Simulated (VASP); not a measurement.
Wanted: the native input for a VASP 6.6.1 run.

| Item | Value |
| --- | --- |
| Task | single point |
| Functional | PBE |
| Potentials or basis | VASP PAW PBE potentials, release 64 (Nb_sv, In_d, Se) |
| Cutoff | 520 eV |
| k mesh | 18 × 18 × 6 |
| Occupations | gaussian, width 0.1 eV |
| Spin | no spin polarisation |
| Dipole correction | no |
| Further INCAR settings | ALGO = Normal; EDIFF = 1e-07; NBANDS = 30 |

The structure of Nb2InSe lies in POSCAR:

```
Nb2InSe
1.0
    3.2221014086      0.0000000000      0.0000000000
   -1.6110507043      2.7904216734      0.0000000000
    0.0000000000      0.0000000000      8.4680939954
Nb In Se
2 1 1
Direct
    0.6666666667      0.3333333333      0.7191699779
    0.6666666667      0.3333333333      0.2808300221
    0.0000000000      0.0000000000      0.0000000000
    0.3333333333      0.6666666667      0.5000000000
```

The cell was generated, and may not be a known phase.

One way to write it, as run:

INCAR

```
PREC = Accurate
ENCUT = 520
EDIFF = 1E-7
ISMEAR = 0
SIGMA = 0.1
LREAL = F
LASPH = T
NELM = 60
ALGO = Normal
ISIF = 2
LWAVE = F
LCHARG = F
GGA = PE
NBANDS = 30
```

KPOINTS

```
Automatic mesh
0
Gamma
  18 18 6
```

Potentials or basis: VASP PAW PBE potentials, release 64 (Nb_sv, In_d, Se).

Run with:

```bash
$ cat potpaw_PBE.64/Nb_sv/POTCAR potpaw_PBE.64/In_d/POTCAR potpaw_PBE.64/Se/POTCAR > POTCAR
$ mpirun -np 1 vasp_std > vasp.out
```

Results of the run:

The pressure is -0.1 GPa and the band gap on the k mesh is zero (an odd number of electrons rules out a gap without spin polarisation).

Caveat: spin-orbit coupling is left out, which moves the levels of the heavy elements.

It took 4.3 min on 1 thread of AMD EPYC 7R13 Processor (Zen 3), with other jobs on the host, peak memory 0.41 GiB.
